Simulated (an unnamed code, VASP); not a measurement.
**One calculation of AlP, two programs**

```xyz
2
Lattice="-0.0136 2.7101 2.7101 2.7101 -0.0136 2.7101 2.7101 2.7101 -0.0136" Properties=species:S:1:pos:R:3 pbc="T T T"
Al    0.0021    0.0021    0.0021
P     4.0529    4.0529    4.0529
```

Change from the starting cell: equal xy, yz and zx engineering shears of -0.5 %.

Alike in both runs: functional LDA; k mesh 8 × 8 × 8; no spin polarisation.

The unnamed code relaxed the structure, and its values are those at the end. VASP's run is a single point on that final structure, the one shown.

|  | VASP | unnamed code |
| --- | --- | --- |
| version | VASP 6.6.1 | unnamed code |
| potentials or method | VASP PAW LDA potentials, release 64 (Al, P), cutoff 500 eV | all-electron LAPW, scalar-relativistic |
| occupations | gaussian, width 0.01 eV | fixed |

```tsv
	VASP	unnamed code	unnamed code less VASP
gap on the k mesh at the Fermi level (eV)	1.37	1.38	+0.005
pressure (GPa)	0.1	0.0	-0.09
```

LDA's correlation is that of Perdew and Zunger in VASP and of Perdew and Wang (1992) in the unnamed code. The unnamed code ran all-electron here, and VASP with PAW potentials.

Run times:

- unnamed code: 31 s of wall time on 1 thread of an Arm Neoverse V2, started by `dft run input.yaml --threads 1 --pin off --max-ram 3072MiB --backend cpu --events-out ev --progress --plain --runs-dir out`.

Each time is that of a single run on a shared host, so it is rough. The unnamed code's time covers its whole relaxation, of 3 steps. The unnamed code was a development build. These times show the scale of the cost.
